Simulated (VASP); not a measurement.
Hf2SnTe2: relaxation of cell and atoms with PBE

The system is Hf2SnTe2.

```
CELL_PARAMETERS angstrom
8.27579 0.00000 0.00000
0.00000 8.27579 0.00000
0.00000 0.00000 3.57111
ATOMIC_POSITIONS crystal
Hf 0.34855 0.84855 0.50000
Hf 0.84855 0.65145 0.50000
Hf 0.15145 0.34855 0.50000
Hf 0.65145 0.15145 0.50000
Sn 0.00000 0.00000 0.00000
Sn 0.50000 0.50000 0.00000
Te 0.35986 0.14014 0.00000
Te 0.85986 0.35986 0.00000
Te 0.14014 0.64014 0.00000
Te 0.64014 0.85986 0.00000
```

The cell was generated, and may not be a known phase.

```yaml
Program: VASP 6.6.1
Task: relaxation of cell and atoms
Functional: PBE
Potentials_or_basis: VASP PAW PBE potentials, release 64 (Hf_pv, Sn_d, Te)
Cutoff: 500 eV
k_mesh: 2 × 2 × 6
Occupations: gaussian, width 0.1 eV
Spin: no spin polarisation
Dipole_correction: no
Further_INCAR_settings: ALGO = Normal; EDIFF = 1e-07; IBRION = 2; EDIFFG = -0.04; NSW = 90; ISIF = 3
```

The relaxed volume is 24.35 Å³/atom. The relaxed cell is a = 8.411 Å, b = 8.411 Å, c = 3.442 Å, α = 90.00°, β = 90.00°, γ = 90.00° and the space group after relaxing (to 0.1 Å) is P4/mbm (No. 127). The energy gained by relaxing is 15.1 meV/atom and the ionic steps are 10. The pressure after relaxing is 0.0 GPa. The largest force after relaxing is 0.016 eV/Å and the band gap on the k mesh is zero (bands 46 and 47 overlap by 0.90 eV).

Forces on the atoms (eV/Å):
```
Hf  -0.011 -0.011  0.000
Hf  -0.011  0.011  0.000
Hf   0.011 -0.011  0.000
Hf   0.011  0.011  0.000
Sn   0.000  0.000  0.000
Sn   0.000  0.000  0.000
Te  -0.009  0.009  0.000
Te  -0.009 -0.009  0.000
Te   0.009  0.009  0.000
Te   0.009 -0.009  0.000
```

The path:
| step | energy change (eV) | largest force (eV/Å) | pressure (GPa) | volume (Å³) |
| --- | --- | --- | --- | --- |
| 1 | 0.0000 | 0.0010 | -0.41 | 244.58 |
| 2 | -0.1105 | 0.0951 | 0.38 | 242.31 |
| 3 | -0.1328 | 0.1246 | 0.98 | 240.92 |
| 4 | -0.1344 | 0.1232 | -0.73 | 245.93 |
| 5 | -0.1431 | 0.1241 | 0.07 | 243.52 |
| 6 | -0.1470 | 0.0680 | -0.12 | 243.98 |
| 7 | -0.1474 | 0.0605 | -0.21 | 244.19 |
| 8 | -0.1495 | 0.0601 | 0.11 | 243.26 |
| 9 | -0.1495 | 0.0600 | 0.16 | 243.13 |
| 10 | -0.1507 | 0.0158 | 0.00 | 243.52 |

Final structure:
```xyz
10
Lattice="8.4111 0.0000 0.0000 0.0000 8.4111 0.0000 0.0000 0.0000 3.4421" Properties=species:S:1:pos:R:3 pbc="T T T"
Hf    2.9178    7.1233    1.7211
Hf    7.1233    5.4933    1.7211
Hf    1.2878    2.9178    1.7211
Hf    5.4933    1.2878    1.7211
Sn    0.0000    8.4111    0.0000
Sn    4.2056    4.2056    0.0000
Te    3.0426    1.1630    0.0000
Te    7.2481    3.0426    0.0000
Te    1.1630    5.3685    0.0000
Te    5.3685    7.2481    3.4421
```

Levels at points of the mesh, in eV from the Fermi level:
| k point | band 44 | band 45 | band 46 | band 47 | band 48 | band 49 |
| --- | --- | --- | --- | --- | --- | --- |
| (0.00, 0.00, 0.00) | -1.02 | -1.02 | -0.94 | 0.56 | 0.86 | 1.14 |
| (0.50, 0.00, 0.00) | -0.94 | -0.52 | -0.52 | 0.20 | 0.20 | 1.02 |
| (0.50, 0.50, 0.00) | -0.71 | -0.30 | -0.30 | -0.16 | -0.16 | 1.01 |
| (0.00, 0.00, 0.50) | -0.77 | -0.77 | -0.62 | -0.62 | 0.20 | 0.51 |
| (0.50, 0.00, 0.50) | -0.91 | -0.24 | -0.24 | -0.13 | -0.13 | 0.93 |
| (0.50, 0.50, 0.50) | -0.45 | 0.28 | 0.28 | 0.94 | 0.94 | 1.23 |

It took 32 min on 1 thread of Oxide Virtual Turin-like Processor, on a shared host, peak memory 0.37 GiB.

Caveat: the k points lie up to 0.37 Å⁻¹ apart in the final cell, too coarse for converged energies and pressures of a metal; spin-orbit coupling is left out, which moves the levels of the heavy elements.
